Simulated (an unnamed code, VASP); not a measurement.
# Zr7SiO16: VASP beside the unnamed code

```xyz
24
Lattice="10.2495 0.0000 0.0000 0.0000 5.1815 0.0000 -0.8814 0.0000 5.2342" Properties=species:S:1:pos:R:3 pbc="T T T"
Si    0.7912    2.3735    3.7053
Zr    5.9159    2.3735    3.7053
Zr    3.0114    4.9643    4.1459
Zr    8.1362    4.9643    4.1459
Zr    3.4522    2.8081    1.5289
Zr    8.5769    2.8081    1.5289
Zr    1.2319    0.2173    1.0882
Zr    6.3566    0.2173    1.0882
O     1.4333    3.8474    5.1220
O     6.5581    3.8474    5.1220
O     2.3693    1.2567    2.7292
O     7.4940    1.2567    2.7292
O     2.8100    1.3341    0.1121
O     7.9347    1.3341    0.1121
O     1.8740    3.9249    2.5050
O     6.9988    3.9249    2.5050
O     0.0451    1.7138    1.8123
O     5.1699    1.7138    1.8123
O     4.6389    4.3046    0.8047
O     9.7636    4.3046    0.8047
O     4.1982    3.4677    3.4218
O     9.3229    3.4677    3.4218
O    -0.3956    0.8769    4.4294
O     4.7292    0.8769    4.4294
```

Alike in both runs: task single point; functional PBE; k mesh 2 × 4 × 4; occupations gaussian, width 0.1 eV; no spin polarisation.

```csv
,VASP,unnamed code
version,VASP 6.6.1,unnamed code
potentials or method,"VASP PAW PBE potentials, release 64 (Si, Zr_sv, O)","scalar-relativistic, plane waves, PAW"
plane-wave cutoff (eV),600,420
valence electrons in the cell,184,184
```

The unnamed code gave:

```
gap on the k mesh at the Fermi level (eV)                     : 1.81
least direct gap on the mesh (eV)                             : 1.81
pressure (GPa)                                                : 1.5
traceless stress, the component that is largest in VASP (GPa) : -0.62
rms of the force components (eV/Å)                            : 0.719
```

**Question.** What did VASP give for the same quantities?

**Answer.** gap on the k mesh at the Fermi level (eV): 1.80; least direct gap on the mesh (eV): 1.80; pressure (GPa): 1.7; traceless stress, the component that is largest in VASP (GPa): -0.62; rms of the force components (eV/Å): 0.722.

Atom by atom the forces differ by 0.010 eV/Å (rms over components).

Cost of the runs:

- unnamed code: 6.7 s of wall time on 8 threads of an Intel Xeon Platinum 8488C (Sapphire Rapids), started by `dft run input.yaml --threads 8 --pin off --max-ram 24576MiB --backend cpu --events-out ev --progress --plain --runs-dir out`.

Each time is that of a single run on a shared host, so it is rough. A run may also have computed things that aren't shown. The unnamed code was a development build.
